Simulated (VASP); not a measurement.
Input of a VASP 6.6.1 run:

The input INCAR:

```
ALGO = Normal ; EDIFF = 1E-6
ENCUT = 520 ; GGA = PS
ISIF = 2 ; ISMEAR = 0
LASPH = True ; LCHARG = False
LREAL = Auto ; LWAVE = False
NBANDS = 40 ; NELM = 100
PREC = Accurate ; SIGMA = 0.15
```

KPOINTS

```
k-points
0
Gamma
  3 3 3
```

POSCAR

```
Li
1.0
    6.9800000000      0.0000000000      0.0000000000
    0.0000000000      6.9800000000      0.0000000000
    0.0000000000      0.0000000000      6.9800000000
Li
17
Direct
   -0.0182171920     -0.0275323782      0.0091882521
    0.5096045845     -0.0228141834      0.0056432665
    0.1069406877      0.5694064470     -0.0886383954
   -0.0285510029      0.0081465616      0.4651779370
    0.2544962751      0.2307964183      0.2475875358
    0.4989806590      0.4971068768     -0.0107044413
    0.5189424069     -0.0447097421      0.4905627507
    0.6566531519      0.2508053009      0.3154684814
    0.0015865330      0.4778153295      0.5008465616
    0.2433136103      0.7319053009      0.2548507163
    0.2487848138      0.2217300860      0.7510081662
    0.4614611748      0.5101840974      0.5380736390
    0.7549643266      0.7071557307      0.2500808023
    0.7393383954      0.2310130372      0.7406176218
    0.2441202006      0.8205578797      0.7009770774
    0.7611888252      0.7252113181      0.7455805158
    0.9024078797      0.3522482808      0.0857914040
```

Potentials or basis: VASP PAW PBE potentials, release 64 (Li_sv).

The run is started by

```sh
$ cat potpaw_PBE.64/Li_sv/POTCAR > POTCAR
$ mpirun -np 1 vasp_std > vasp.out
```

Question: Predict the band gap on the k mesh.

Answer: Zero (an odd number of electrons rules out a gap without spin polarisation).

Question: Predict the largest force.

Answer: 0.006 eV/Å.

Forces in eV/Å, atoms in the order of the input:
```
Li   0.002  0.002  0.001
Li   0.001  0.005 -0.002
Li  -0.001 -0.004  0.001
Li   0.001 -0.002 -0.005
Li   0.004 -0.002 -0.002
Li  -0.002  0.000  0.000
Li  -0.002  0.001  0.000
Li   0.000  0.000 -0.001
Li  -0.002  0.004  0.000
Li  -0.002 -0.002  0.004
Li  -0.001  0.000 -0.001
Li  -0.001  0.000  0.001
Li   0.003 -0.002 -0.001
Li   0.001 -0.001  0.002
Li   0.000  0.002  0.001
Li  -0.002 -0.002  0.002
Li   0.000  0.001  0.000
```

Caveat: the PAW data sets were made with another functional, which shifts forces and pressure a little.

The PBEsol single point behind this (17 atoms in its input) needed 5.5 min of wall time on one MPI rank of Intel Xeon 8481C. The host was shared, so the time is rough.
